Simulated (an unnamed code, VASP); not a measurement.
# AlN in VASP and in the unnamed code

```
Al N
1.0
     4.37714    0.00000    0.00000
     0.00000   -4.37714    0.00000
     0.00000    0.00000   -4.37714
Al N
4 4
Cartesian
  -0.4455 -0.1260 0.4455
  2.1886 -2.1886 0.0000
  2.1886 0.0000 -2.1886
  0.0000 -2.1886 -2.1886
  3.2829 -3.2829 -3.2829
  1.0943 -1.0943 -3.2829
  1.0943 -3.2829 -1.0943
  3.2829 -1.0943 -1.0943
```

Alike in both runs: task single point; functional PBEsol; k mesh 6 × 6 × 6; occupations gaussian, width 0.05 eV; no spin polarisation.

|  | VASP | unnamed code |
| --- | --- | --- |
| version | VASP 6.6.1 | unnamed code |
| potentials or method | VASP PAW PBE potentials, release 64 (Al, N) | scalar-relativistic, plane waves, PAW |
| plane-wave cutoff (eV) | 520 | 420 |
| valence electrons in the cell | 32 | 32 |

|  | VASP | unnamed code | unnamed code less VASP |
| --- | --- | --- | --- |
| gap on the k mesh at the Fermi level (eV) | none | none | - |
| pressure (GPa) | 10.8 | 10.6 | -0.18 |
| traceless stress, the component that is largest in VASP (GPa) | 12.02 | 11.90 | -0.120 |
| rms of the force components (eV/Å) | 3.888 | 3.851 | -0.0375 |

VASP's potentials were made for PBE, not for PBEsol, and the unnamed code warns of the same on its side. Atom by atom the forces differ by 0.042 eV/Å (rms over components). A gap of «none» marks a metal or a gap that the smearing closes. The functional is the same, so the differences come from potentials, cutoffs and numerics.

Run times:

|  | VASP | unnamed code |
| --- | --- | --- |
| wall time | not given | 13 s |
| run on | 1 core | 2 threads |
| processor | Intel Xeon Platinum 8375C (Ice Lake) | Intel Xeon at 2.5 GHz (Skylake/Cascade Lake) |
| launch command | `mpirun -np 1 vasp_std > vasp.out` | `dft run input.yaml --threads 2 --pin off --max-ram 4096MiB --backend cpu --events-out ev --progress --plain --runs-dir out` |

Each time is that of a single run on a shared host, so it is rough. A time includes anything else that the run computed. The unnamed code was a development build.
